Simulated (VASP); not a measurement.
# ZrB2 (P6/mmm) in VASP: a series of runs

ZrB2 is run at these levels: r2SCAN, r2SCAN+rVV10; tasks: relaxation of shape and atoms at fixed volume.

Everything below comes from runs of VASP 6.6.1. Logs are shortened: lines on timing, memory, paths and dates and some standing lists are left out, and cuts for length are marked.

## Step 1: The cell of the first run

The structure is hexagonal, space group P6/mmm (No. 191). Conventional cell: a = 3.128 Å, b = 3.128 Å, c = 3.494 Å, α = 90.00°, β = 90.00°, γ = 120.00°. Zr (site symmetry 6/mmm) has 12 B at 2.51 Å and 6 Zr at 3.13 Å within 3.3 Å. Within 2.4 Å of B (site symmetry -6m2) lie 3 B at 1.81 Å.

## Step 2: Relaxation of shape and atoms at fixed volume, r2SCAN (9.87 Å³/atom)

The input, POSCAR:

```
ZrB2
1.0
    3.1281291055      0.0000000000      0.0000000000
   -1.5640645527      2.7090392717      0.0000000000
    0.0000000000      0.0000000000      3.4943780087
Zr B
1 2
Direct
    0.0000000000      0.0000000000      0.0000000000
    0.3333333333      0.6666666667      0.5000000000
    0.6666666667      0.3333333333      0.5000000000
```

The input, INCAR.step1:

```
SYSTEM = ZrB2
PREC = Accurate
ENCUT = 600
ISMEAR = 0
SIGMA = 0.05
LREAL = .FALSE.
LASPH = .TRUE.
NELM = 60
GGA = PE
ALGO = Normal
EDIFF = 1E-4
LWAVE = .TRUE.
LCHARG = .FALSE.
```

The input, INCAR.step2:

```
SYSTEM = ZrB2
PREC = Accurate
ENCUT = 600
EDIFF = 1E-7
ISMEAR = 0
SIGMA = 0.05
LREAL = .FALSE.
LASPH = .TRUE.
NELM = 60
ALGO = Normal
ISIF = 4
LWAVE = .FALSE.
LCHARG = .FALSE.
METAGGA = R2SCAN
LMIXTAU = .TRUE.
IBRION = 2
NSW = 60
EDIFFG = -0.01
ISTART = 1
```

The input, KPOINTS:

```
Automatic mesh
0
G
  8 8 8
  0 0 0
```

Potentials or basis: VASP PAW PBE potentials, release 64 (Zr_sv, B).

Launch:

```sh
> cat potpaw_PBE.64/Zr_sv/POTCAR potpaw_PBE.64/B/POTCAR > POTCAR
> cp INCAR.step1 INCAR
> mpirun -np 1 vasp_std > vasp.out
> cp INCAR.step2 INCAR
> mpirun -np 1 vasp_std > vasp.out
```

OUTCAR:

```text
SYSTEM = ZrB2
   PREC = Accurate
   ENCUT = 600
   EDIFF = 1E-7
   ISMEAR = 0
   LREAL = .FALSE.
   LASPH = .TRUE.
   NELM = 60
   ISIF = 4
   METAGGA = R2SCAN
   IBRION = 2
   NSW = 60
   EDIFFG = -0.01
   ISTART = 1

 ion  position               nearest neighbor table
   1  0.000  0.000  0.000-   2 2.51   3 2.51   2 2.51   3 2.51   2 2.51   2 2.51   3 2.51   3 2.51
                             3 2.51   3 2.51   2 2.51   2 2.51
   2  0.333  0.667  0.500-   3 1.81   3 1.81   3 1.81   1 2.51   1 2.51   1 2.51   1 2.51   1 2.51
                             1 2.51
   3  0.667  0.333  0.500-   2 1.81   2 1.81   2 1.81   1 2.51   1 2.51   1 2.51   1 2.51   1 2.51
                             1 2.51

  LATTYP: Found a hexagonal cell.
 ALAT       =     3.1281291055
 C/A-ratio  =     1.1170824128

  Lattice vectors:

 A1 = (   3.1281291055,   0.0000000000,   0.0000000000)
 A2 = (  -1.5640645527,   2.7090392717,   0.0000000000)
 A3 = (   0.0000000000,   0.0000000000,   3.4943780087)

Analysis of symmetry for initial positions (statically):
=====================================================================
 Subroutine PRICEL returns:
 Original cell was already a primitive cell.

 Routine SETGRP: Setting up the symmetry group for a
 hexagonal supercell.

 Subroutine GETGRP returns: Found 24 space group operations
 (whereof 24 operations were pure point group operations)
 out of a pool of 24 trial point group operations.

The static configuration has the point symmetry D_6h.

Analysis of symmetry for dynamics (positions and initial velocities):
=====================================================================
 Subroutine PRICEL returns:
 Original cell was already a primitive cell.

 Routine SETGRP: Setting up the symmetry group for a
 hexagonal supercell.

 Subroutine GETGRP returns: Found 24 space group operations
 (whereof 24 operations were pure point group operations)
 out of a pool of 24 trial point group operations.

The dynamic configuration has the point symmetry D_6h.

 Subroutine INISYM returns: Found 24 space group operations
 (whereof 24 operations are pure point group operations),
 and found     1 'primitive' translations

----------------------------------------------------------------------------------------

                                     Primitive cell

  volume of cell :      29.6121

  direct lattice vectors                    reciprocal lattice vectors
     3.128129105  0.000000000  0.000000000     0.319679900  0.184567276  0.000000000
    -1.564064553  2.709039272  0.000000000     0.000000000  0.369134553  0.000000000
     0.000000000  0.000000000  3.494378009     0.000000000  0.000000000  0.286173962

  length of vectors
     3.128129105  3.128129105  3.494378009     0.369134553  0.369134553  0.286173962

  position of ions in fractional coordinates (direct lattice)
     0.000000000  0.000000000  0.000000000
     0.333333333  0.666666667  0.500000000
     0.666666667  0.333333333  0.500000000

  ion indices of the primitive-cell ions
   primitive index   ion index
                 1           1
                 2           2
                 3           3

----------------------------------------------------------------------------------------

 KPOINTS: Automatic mesh

Automatic generation of k-mesh.
 Grid dimensions read from file:
 generate k-points for:    8    8    8

 Generating k-lattice:

  Cartesian coordinates                     Fractional coordinates (reciprocal lattice)
[... 73 lines left out ...]
   EMIN   =  10.00;   EMAX   =-10.00  energy-range for DOS
   EFERMI =   0.00;   METHOD = LEGACY
   ISMEAR =     0;   SIGMA  =   0.05  broadening in eV -4-tet -1-fermi 0-gaus
   EFERMI_NEDOS =   21; number of points for ismear=-14 and -15
   IALGO  =     38    algorithm
   IMIX   =      4    mixing-type and parameters
     AMIX     =   0.40;   BMIX     =  1.00
     AMIX_MAG =   1.60;   BMIX_MAG =  1.00
  volume/ion in A,a.u.               =       9.87        66.61
  Fermi-wavevector in a.u.,A,eV,Ry     =   1.386785  2.620643 26.166342  1.923172
  Thomas-Fermi vector in A             =   2.511068
   LORBIT       =      0    0 simple, 1 ext, 2 COOP (PROOUT), +10 PAW based schemes
   METAGGA = R2SCAN    functional components
   LHFCALC =     F    Hartree Fock is set to
   AEXX    =    0.0000 exact exchange contribution
   IVDW    =     0    specifies the selected vdW correction
   LEPSILON=     F    determine dielectric tensor
   LRPA    =     F    only Hartree local field effects (RPA)
 conjugate gradient relaxation of ions
 non-spin polarized calculation
 Gauss-broadening in eV      SIGMA  =   0.05
  energy-cutoff  :      600.00
  volume of cell :       29.61
 maximum number of plane-waves:       998
 NGX is ok and might be reduce to    28
   NGX = 13   NGY = 13   NGZ = 13

--------------------------------------- Ionic step        1  -------------------------------------------

 number of electron      18.0000000 magnetization

 Free energy of the ion-electron system (eV)
  ---------------------------------------------------
  ext. energy  EPLUGINS =         0.00000000
  ---------------------------------------------------
  free energy    TOTEN  =       -40.59281476 eV

  energy without entropy =      -40.59216569  energy(sigma->0) =      -40.59249022

------------------------ aborting loop because EDIFF is reached ----------------------------------------

  FORCE on cell =-STRESS in cart. coord.  units (eV):
  Direction    XX          YY          ZZ          XY          YZ          ZX
  --------------------------------------------------------------------------------------
  -------------------------------------------------------------------------------------
  Total        2.0320226      2.0320226      1.9512210      0.0000000     -0.0000000     -0.0000000
  in kB      109.9434250    109.9434250    105.5716217      0.0000000     -0.0000000     -0.0000000
  external PRESSURE =     108.4861573 kB  Pullay stress =       0.0000000 kB

 VOLUME and BASIS-vectors are now :
 -----------------------------------------------------------------------------
  energy-cutoff  :      600.00
  volume of cell :       29.61
      direct lattice vectors                 reciprocal lattice vectors
     3.128129105  0.000000000  0.000000000     0.319679900  0.184567276  0.000000000
    -1.564064553  2.709039272  0.000000000     0.000000000  0.369134553  0.000000000
     0.000000000  0.000000000  3.494378009     0.000000000  0.000000000  0.286173962

 POSITION                                       TOTAL-FORCE (eV/Angst)
 -----------------------------------------------------------------------------------
      0.00000      0.00000      0.00000         0.000000      0.000000      0.000000
     -0.00000      1.80603      1.74719        -0.000000      0.000000      0.000000
      1.56406      0.90301      1.74719         0.000000     -0.000000     -0.000000
 -----------------------------------------------------------------------------------
    total drift:                               -0.000000      0.000000      0.000000

  FREE ENERGIE OF THE ION-ELECTRON SYSTEM (eV)
  ---------------------------------------------------
  free  energy   TOTEN  =       -40.5928147571 eV

  energy  without entropy=      -40.5921656900  energy(sigma->0) =      -40.59249022

--------------------------------------- Ionic step        2  -------------------------------------------

 number of electron      18.0000000 magnetization

 Free energy of the ion-electron system (eV)
  ---------------------------------------------------
  ext. energy  EPLUGINS =         0.00000000
  ---------------------------------------------------
  free energy    TOTEN  =       -40.59284544 eV

  energy without entropy =      -40.59219729  energy(sigma->0) =      -40.59252137

 E-fermi :  11.0267     XC(G=0): -13.5746

 val. band max:       10.9026045629   @ k =   0.1250   0.0000   0.3750
 cond. band min:      11.0341349916   @ k =   0.1250   0.1250   0.2500
 fundamental gap:      0.1315304287
 Fermi energy:        11.0267154743

 k-point     1 :       0.0000    0.0000    0.0000
  band No.  band energies     occupation
      1     -39.2096      2.00000
      2     -16.7357      2.00000
      3     -16.0887      2.00000
      4     -16.0887      2.00000
      5      -2.7616      2.00000
      6       8.2049      2.00000
      7       8.2049      2.00000
      8       8.3043      2.00000
      9       8.4653      2.00000
     10      14.8563      0.00000
     11      14.8563      0.00000
     12      15.6965      0.00000
     13      15.6965      0.00000
[... 354 lines left out ...]
  band No.  band energies     occupation
      1     -39.0731      2.00000
      2     -17.0190      2.00000
      3     -16.7369      2.00000
      4     -16.2810      2.00000
      5       0.0749      2.00000
      6       3.3472      2.00000
      7       6.9760      2.00000
      8       7.4101      2.00000
      9       8.3536      2.00000
     10      12.8938      0.00000
     11      14.8010      0.00000
     12      16.6071      0.00000
     13      16.7147      0.00000

 [... further k-points ...]

------------------------ aborting loop because EDIFF is reached ----------------------------------------

  FORCE on cell =-STRESS in cart. coord.  units (eV):
  Direction    XX          YY          ZZ          XY          YZ          ZX
  --------------------------------------------------------------------------------------
  -------------------------------------------------------------------------------------
  Total        1.9986718      1.9986718      2.0082881      0.0000000      0.0000000      0.0000000
  in kB      108.1389640    108.1389640    108.6592615      0.0000000      0.0000000      0.0000000
  external PRESSURE =     108.3123965 kB  Pullay stress =       0.0000000 kB

 VOLUME and BASIS-vectors are now :
 -----------------------------------------------------------------------------
  energy-cutoff  :      600.00
  volume of cell :       29.61
      direct lattice vectors                 reciprocal lattice vectors
     3.129484549  0.000000000 -0.000000000     0.319541440  0.184487337  0.000000000
    -1.564742274  2.710213120  0.000000000    -0.000000000  0.368974673  0.000000000
     0.000000000 -0.000000000  3.491351692     0.000000000 -0.000000000  0.286422019

 POSITION                                       TOTAL-FORCE (eV/Angst)
 -----------------------------------------------------------------------------------
      0.00000      0.00000      0.00000        -0.000000      0.000000      0.000000
     -0.00000      1.80681      1.74568        -0.000000      0.000000      0.000000
      1.56474      0.90340      1.74568         0.000000     -0.000000     -0.000000
 -----------------------------------------------------------------------------------
    total drift:                               -0.000000      0.000000      0.000000

  FREE ENERGIE OF THE ION-ELECTRON SYSTEM (eV)
  ---------------------------------------------------
  free  energy   TOTEN  =       -40.5928454441 eV

  energy  without entropy=      -40.5921972874  energy(sigma->0) =      -40.59252137

 reached required accuracy - stopping structural energy minimisation
```

Run time: 5.5 min. Hardware: 1 thread of Intel Xeon 8259CL, shared host; peak memory 0.18 GiB.

What came out:

| Quantity | Value |
| --- | --- |
| Free energy | -40.5928 eV |
| Energy gained by relaxing | 0.0 meV/atom |
| Ionic steps | 2 |
| Pressure after relaxing | 10.8 GPa |
| Band gap on the k mesh | zero (bands 9 and 10 overlap by 0.67 eV) |

Final structure:
```xyz
3
Lattice="3.1295 0.0000 0.0000 -1.5647 2.7102 0.0000 0.0000 0.0000 3.4914" Properties=species:S:1:pos:R:3 pbc="T T T"
Zr    0.0000    0.0000    0.0000
B     0.0000    1.8068    1.7457
B     1.5647    0.9034    1.7457
```

Levels at points of the mesh, in eV from the Fermi level:
```csv
k point,band 5,band 6,band 7,band 8,band 9,band 10,band 11,band 12,band 13
"(0.00, 0.00, 0.00)",-13.79,-2.82,-2.82,-2.72,-2.56,3.83,3.83,4.67,4.67
"(0.50, 0.00, 0.00)",-9.69,-9.22,-4.25,-3.31,-2.86,2.39,2.59,5.45,5.56
"(0.00, 0.00, 0.50)",-11.56,-7.49,-1.03,-1.03,0.41,0.41,0.93,0.93,2.11
"(0.50, 0.00, 0.50)",-10.82,-7.57,-5.00,-4.48,-2.14,4.21,4.44,5.85,6.89
```

Caveat: the PAW data sets were made with another functional, which shifts forces and pressure a little.

(Part 1 of 2 ends here.)

The gap in the log of VASP goes by the Fermi energy; the results here count the filled bands.